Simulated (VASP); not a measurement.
# AlN in VASP: further runs, part 2 of 2

VASP 6.6.1.

## (4) Single point, PBE+D3(BJ)

INCAR

```
SYSTEM = AlN
PREC = Accurate ; ENCUT = 520
EDIFF = 1E-6 ; ISMEAR = 0
SIGMA = 0.05 ; LREAL = .False.
LASPH = .True. ; NELM = 120
ALGO = Normal ; ISIF = 2
LWAVE = .False. ; LCHARG = .False.
LDIPOL = .True. ; IDIPOL = 3
DIPOL = 0.5 0.5 0.374 ; GGA = PE
IVDW = 12 ; NBANDS = 16
GGA_COMPAT = .False. ; NELMDL = -8
```

KPOINTS

```
regular mesh
0
Gamma
  9 9 1
  0 0 0
```

POSCAR

```
AlN
1.0
    3.1214342214      0.0000000000      0.0000000000
   -1.5607171107      2.7032413320      0.0000000000
    0.0000000000      0.0000000000     17.5000000000
Al N
2 2
Direct
    0.3333333333      0.6666666667      0.2571428571
    0.6666666667      1.3333333333      0.4914285714
    0.6666666667      0.3333333333      0.2571428571
    0.3333333333      1.6666666667      0.4914285714
```

Potentials or basis: VASP PAW PBE potentials, release 64 (Al, N).

Command:

```console
> cat potpaw_PBE.64/Al/POTCAR potpaw_PBE.64/N/POTCAR > POTCAR
> mpirun -np 1 vasp_std > vasp.out
```

OUTCAR:

```text
SYSTEM = AlN
   PREC = Accurate
   ENCUT = 520
   EDIFF = 1E-6
   ISMEAR = 0
   LREAL = .False.
   LASPH = .True.
   NELM = 120
   ISIF = 2
   GGA = PE
   IVDW = 12
   NELMDL = -8
 IVDW          = 12

 ion  position               nearest neighbor table
   1  0.333  0.667  0.257-   3 1.80   3 1.80   3 1.80
   2  0.667  0.333  0.491-   4 1.80   4 1.80   4 1.80
   3  0.667  0.333  0.257-   1 1.80   1 1.80   1 1.80
   4  0.333  0.667  0.491-   2 1.80   2 1.80   2 1.80

  LATTYP: Found a hexagonal cell.
 ALAT       =     3.1214342214
 C/A-ratio  =     5.6063971747

  Lattice vectors:

 A1 = (   3.1214342214,   0.0000000000,   0.0000000000)
 A2 = (  -1.5607171107,   2.7032413320,   0.0000000000)
 A3 = (   0.0000000000,   0.0000000000,  17.5000000000)

Analysis of symmetry for initial positions (statically):
=====================================================================
 Subroutine PRICEL returns:
 Original cell was already a primitive cell.

 Routine SETGRP: Setting up the symmetry group for a
 hexagonal supercell.

 Subroutine GETGRP returns: Found 12 space group operations
 (whereof  6 operations were pure point group operations)
 out of a pool of 24 trial point group operations.

The static configuration has the point symmetry C_3v.
 The point group associated with its full space group is D_3d.

Analysis of symmetry for dynamics (positions and initial velocities):
=====================================================================
 Subroutine PRICEL returns:
 Original cell was already a primitive cell.

 Routine SETGRP: Setting up the symmetry group for a
 hexagonal supercell.

 Subroutine GETGRP returns: Found 12 space group operations
 (whereof  6 operations were pure point group operations)
 out of a pool of 24 trial point group operations.

The dynamic configuration has the point symmetry C_3v.
 The point group associated with its full space group is D_3d.

 Subroutine INISYM returns: Found 12 space group operations
 (whereof  6 operations are pure point group operations),
 and found     1 'primitive' translations

----------------------------------------------------------------------------------------

                                     Primitive cell

  volume of cell :     147.6648

  direct lattice vectors                    reciprocal lattice vectors
     3.121434221  0.000000000  0.000000000     0.320365553  0.184963138  0.000000000
    -1.560717111  2.703241332  0.000000000     0.000000000  0.369926276  0.000000000
     0.000000000  0.000000000 17.500000000     0.000000000  0.000000000  0.057142857

  length of vectors
     3.121434221  3.121434221 17.500000000     0.369926276  0.369926276  0.057142857

  position of ions in fractional coordinates (direct lattice)
     0.333333333  0.666666667  0.257142857
     0.666666667  0.333333333  0.491428571
     0.666666667  0.333333333  0.257142857
     0.333333333  0.666666667  0.491428571

  ion indices of the primitive-cell ions
   primitive index   ion index
                 1           1
                 2           2
                 3           3
                 4           4

[... 37 lines left out ...]
  0.222222  0.222222  0.000000      6.000000
  0.333333  0.222222  0.000000     12.000000
  0.333333  0.333333  0.000000      2.000000
   k-points           NKPTS =     12   k-points in BZ     NKDIM =     12   number of bands    NBANDS=     16
   number of dos      NEDOS =    301   number of ions     NIONS =      4
   total plane-waves  NPLWV =  80640
   dimension x,y,z NGX =    24 NGY =   24 NGZ =  140
   dimension x,y,z NGXF=    48 NGYF=   48 NGZF=  280
   ions per type =               2   2
   NGX,Y,Z   is equivalent  to a cutoff of  12.78, 12.78, 13.30 a.u.
   NGXF,Y,Z  is equivalent  to a cutoff of  25.56, 25.56, 26.60 a.u.
 SYSTEM =  AlN
   PREC   = accura    normal or accurate (medium, high low for compatibility)
   ISTART =      0    job   : 0-new  1-cont  2-samecut
   ICHARG =      2    charge: 1-file 2-atom 10-const
   ISPIN  =      1    spin polarized calculation?
   LNONCOLLINEAR =      F non collinear calculations
   LSORBIT =      F    spin-orbit coupling
   LASPH  =      T    aspherical Exc in radial PAW
   ENCUT  =  520.0 eV  38.22 Ry    6.18 a.u.   5.80  5.80 32.54*2*pi/ulx,y,z
   NELM   =    120;   NELMIN=  2; NELMDL= -8     # of ELM steps
   EDIFF  = 0.1E-05   stopping-criterion for ELM
   LREAL  =      F    real-space projection
   EDIFFG = 0.1E-04   stopping-criterion for IOM
   NSW    =      0    number of steps for IOM
   IBRION =     -1    ionic relax: 0-MD 1-quasi-New 2-CG
   NFREE  =      0    steps in history (QN), initial steepest desc. (CG)
   ISIF   =      2    stress and relaxation
   ISYM   =      2    0-nonsym 1-usesym 2-fastsym
   POTIM  = 0.5000    time-step for ionic-motion
   TEBEG  =    0.0;   TEEND  =   0.0 temperature during run
   PSTRESS=    0.0 pullay stress
   NELECT =      16.0000    total number of electrons
   NUPDOWN=      -1.0000    fix difference up-down
   EMIN   =  10.00;   EMAX   =-10.00  energy-range for DOS
   EFERMI =   0.00;   METHOD = LEGACY
   ISMEAR =     0;   SIGMA  =   0.05  broadening in eV -4-tet -1-fermi 0-gaus
   EFERMI_NEDOS =   21; number of points for ismear=-14 and -15
   IALGO  =     38    algorithm
   IMIX   =      4    mixing-type and parameters
     AMIX     =   0.40;   BMIX     =  1.00
     AMIX_MAG =   1.60;   BMIX_MAG =  1.00
  volume/ion in A,a.u.               =      36.92       249.12
  Fermi-wavevector in a.u.,A,eV,Ry     =   0.780469  1.474873  8.287748  0.609132
  Thomas-Fermi vector in A             =   1.883787
   LORBIT       =      0    0 simple, 1 ext, 2 COOP (PROOUT), +10 PAW based schemes
   GGA     = PE    functional components
   LHFCALC =     F    Hartree Fock is set to
   AEXX    =    0.0000 exact exchange contribution
   IVDW    =    12    specifies the selected vdW correction
   LEPSILON=     F    determine dielectric tensor
   LRPA    =     F    only Hartree local field effects (RPA)
 non-spin polarized calculation
 Gauss-broadening in eV      SIGMA  =   0.05
  energy-cutoff  :      520.00
  volume of cell :      147.66
 maximum number of plane-waves:      4006
 NGX is ok and might be reduce to    24
   NGX = 11   NGY = 11   NGZ = 65

 dipolmoment           0.000000      0.000000      0.000135 electrons x Angstroem

 number of electron      15.9999998 magnetization

 dipolmoment           0.000000      0.000000     -0.000002 electrons x Angstroem

 Free energy of the ion-electron system (eV)
  ---------------------------------------------------
  ext. energy  EPLUGINS =         0.00000000
  ---------------------------------------------------
  free energy    TOTEN  =       -27.77913650 eV

  energy without entropy =      -27.77913650  energy(sigma->0) =      -27.77913650

 E-fermi :  -1.8532     XC(G=0):  -4.3081

 val. band max:       -2.1178712377   @ k =   0.3333   0.3333   0.0000
 cond. band min:       0.4519461371   @ k =   0.0000   0.0000   0.0000
 fundamental gap:      2.5698173748
 Fermi energy:        -1.8532406228

 k-point     1 :       0.0000    0.0000    0.0000
  band No.  band energies     occupation
      1     -15.8207      2.00000
      2     -15.7752      2.00000
      3      -4.7223      2.00000
      4      -4.0329      2.00000
      5      -2.8133      2.00000
      6      -2.8133      2.00000
[... 205 lines left out ...]
      3      -5.9340      2.00000
      4      -5.9340      2.00000
      5      -5.7414      2.00000
      6      -5.6806      2.00000
[... 8 lines left out ...]
     15       6.9200      0.00000
     16       8.1084      0.00000

------------------------ aborting loop because EDIFF is reached ----------------------------------------

 vacuum level on the upper side and lower side of the slab       (xc-potential included)        -0.148        -0.151

 Edisp (eV)   -0.48518

 E8    (eV) :    -0.1936

  FORCE on cell =-STRESS in cart. coord.  units (eV):
  Direction    XX          YY          ZZ          XY          YZ          ZX
  --------------------------------------------------------------------------------------
  -------------------------------------------------------------------------------------
  Total      -0.04646    -0.04646    -0.67775     0.00000     0.00000    -0.00000
  in kB      -0.50413    -0.50413    -7.35367     0.00000     0.00000    -0.00000
  external pressure =       -2.79 kB  Pullay stress =        0.00 kB

 VOLUME and BASIS-vectors are now :
 -----------------------------------------------------------------------------
  energy-cutoff  :      520.00
  volume of cell :      147.66
      direct lattice vectors                 reciprocal lattice vectors
     3.121434221  0.000000000  0.000000000     0.320365553  0.184963138  0.000000000
    -1.560717111  2.703241332  0.000000000     0.000000000  0.369926276  0.000000000
     0.000000000  0.000000000 17.500000000     0.000000000  0.000000000  0.057142857

 POSITION                                       TOTAL-FORCE (eV/Angst)
 -----------------------------------------------------------------------------------
     -0.00000      1.80216      4.50000        -0.000000      0.000000      0.154888
      1.56072      0.90108      8.60000        -0.000000      0.000000     -0.154888
      1.56072      0.90108      4.50000        -0.000000      0.000000      0.002726
     -0.00000      1.80216      8.60000         0.000000     -0.000000     -0.002726
 -----------------------------------------------------------------------------------
    total drift:                                0.000000      0.000000     -0.000052

  FREE ENERGIE OF THE ION-ELECTRON SYSTEM (eV)
  ---------------------------------------------------
  free  energy   TOTEN  =       -28.2643174869 eV

  energy  without entropy=      -28.2643174869  energy(sigma->0) =      -28.26431749

 vacuum level on the upper side and lower side of the slab         3.097         3.095
```

OSZICAR:

```text
N       E                     dE             d eps       ncg     rms          rms(c)
DAV:   1     0.939065306077E+02    0.93907E+02   -0.58039E+03   384   0.760E+02
DAV:   2    -0.208000389095E+02   -0.11471E+03   -0.10248E+03   640   0.169E+02
DAV:   3    -0.350964593581E+02   -0.14296E+02   -0.14150E+02   472   0.678E+01
[... 15 lines left out ...]
DAV:  19    -0.277790106184E+02   -0.31701E-03   -0.31060E-05   456   0.279E-02    0.110E-02
DAV:  20    -0.277790785060E+02   -0.67888E-04   -0.35548E-06   432   0.999E-03    0.186E-03
DAV:  21    -0.277791320069E+02   -0.53501E-04   -0.61641E-06   416   0.989E-03    0.205E-03
DAV:  22    -0.277791356717E+02   -0.36649E-05   -0.35088E-07   312   0.359E-03    0.523E-04
DAV:  23    -0.277791365016E+02   -0.82990E-06   -0.79964E-08   344   0.162E-03
   1 F= -.28264317E+02 E0= -.28264317E+02  d E =-.950984E-15
```

It took 58 s on 1 thread of Intel Xeon 8259CL, shared host; peak memory 0.27 GiB.

Results:

```
Free energy                : -28.2643 eV
Largest force              : 0.155 eV/Å
Band gap on the k mesh     : 2.57 eV (least direct gap 3.26 eV)
Dispersion energy per atom : -0.121 eV
```

Forces in eV/Å, atoms in the order of the input:
```
Al   0.000  0.000  0.155
Al   0.000  0.000 -0.155
N    0.000  0.000  0.003
N    0.000  0.000 -0.003
```

Levels at points of the mesh, in eV from the valence-band top:
```tsv
k point	band 4	band 5	band 6	band 7	band 8	band 9	band 10	band 11	band 12	band 13
(0.00, 0.00, 0.00)	-1.91	-0.70	-0.70	-0.69	-0.69	2.57	3.77	5.02	5.93	6.32
```
